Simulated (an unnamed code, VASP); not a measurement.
One calculation of ZrTaN, two programs

File INCAR:

```
SYSTEM = ZrTaN
ALGO = Normal ; EDIFF = 1E-6
ENCUT = 600 ; GGA = PE
GGA_COMPAT = .FALSE. ; ISIF = 2
ISMEAR = 0 ; ISPIN = 2
LASPH = .TRUE. ; LCHARG = .FALSE.
LMAXMIX = 4 ; LORBIT = 11
LREAL = .FALSE. ; LWAVE = .FALSE.
MAGMOM = 0 0 1 1 0 0 ; NBANDS = 41
NELM = 200 ; PREC = Accurate
SIGMA = 0.1
```

The input KPOINTS:

```
k-points
0
G
  6 6 2
  0 0 0
```

The input POSCAR:

```
ZrTaN
1.0
    3.0698144200      0.0000000000      0.0000000000
    0.0000000000      3.0698144200      0.0000000000
    0.0000000000      0.0000000000      7.8028167300
Zr Ta N
2 2 2
Direct
    0.0000000000      0.5000000000      0.6647710200
    0.5000000000      0.0000000000      0.3352289800
    0.5000000000      0.0000000000      0.9026290200
    0.0000000000      0.5000000000      0.0973709800
    0.0000000000      0.5000000000      0.3764100100
    0.5000000000      0.0000000000      0.6235899900
```

Input for the unnamed code:

```yaml
crystal:
  lattice:
    - [3.06981442, 0.0, 0.0]
    - [0.0, 3.06981442, 0.0]
    - [0.0, 0.0, 7.80281673]
  atoms:
    - { symbol: Zr, position: [0.0, 0.5, 0.66477102] }
    - { symbol: Zr, position: [0.5, 0.0, 0.33522898] }
    - { symbol: Ta, position: [0.5, 0.0, 0.90262902], spin: 1.0 }
    - { symbol: Ta, position: [0.0, 0.5, 0.09737098], spin: 1.0 }
    - { symbol: "N", position: [0.0, 0.5, 0.37641001] }
    - { symbol: "N", position: [0.5, 0.0, 0.62358999] }
basis:
  ecutwfc: 420
kpoints:
  mp_grid: { grid: [6, 6, 2] }
hamiltonian:
  xc: pbe
scf:
  occupations: { method: gaussian, width: 0.1 }
  lower_state_search: "off"
output:
  forces: true
  stress: true
  eigenvalues: true
  populations: true
magnetization:
  spin_polarized: true
```

Change from the starting cell: species swapped into the TaMoN type (P4/nmm, No. 129).

Alike in both runs: task single point; functional PBE; k mesh 6 × 6 × 2; occupations gaussian, width 0.1 eV; collinear spin.

```csv
,VASP,unnamed code
version,VASP 6.6.1,unnamed code
potentials or method,"VASP PAW PBE potentials, release 64 (Zr_sv, Ta_pv, N)","scalar-relativistic, plane waves, PAW"
plane-wave cutoff (eV),600,420
valence electrons in the cell,56,60
```

|  | VASP | unnamed code | unnamed code less VASP |
| --- | --- | --- | --- |
| gap on the k mesh at the Fermi level (eV) | none | none | - |
| rms of the force components (eV/Å) | 0.825 | 0.825 | 0.0000 |
| net moment per atom (μB) | 0.00 | 0.00 | 0.000 |

Atom by atom the forces differ by 0.010 eV/Å (rms over components). A gap of «none» marks a metal or a gap that the smearing closes. VASP's potentials hold 56 valence electrons a cell and the unnamed code's 60, so a difference there can come from the potentials and not from the codes. The unnamed code's warnings: seeded moment not kept.

The k mesh is coarse, so the values compare programs but aren't converged. Spin-orbit coupling is off throughout.

Time and hardware:

- unnamed code: 14 s of wall time on 1 thread of an Arm Neoverse V1, started by `dft run input.yaml --threads 1 --pin off --max-ram 2560MiB --backend cpu --events-out ev --progress --plain --runs-dir out`.

Each run was timed once on a shared host, so it is rough. A time includes anything else that the run computed. The unnamed code was a development build. These times show the scale of the cost.
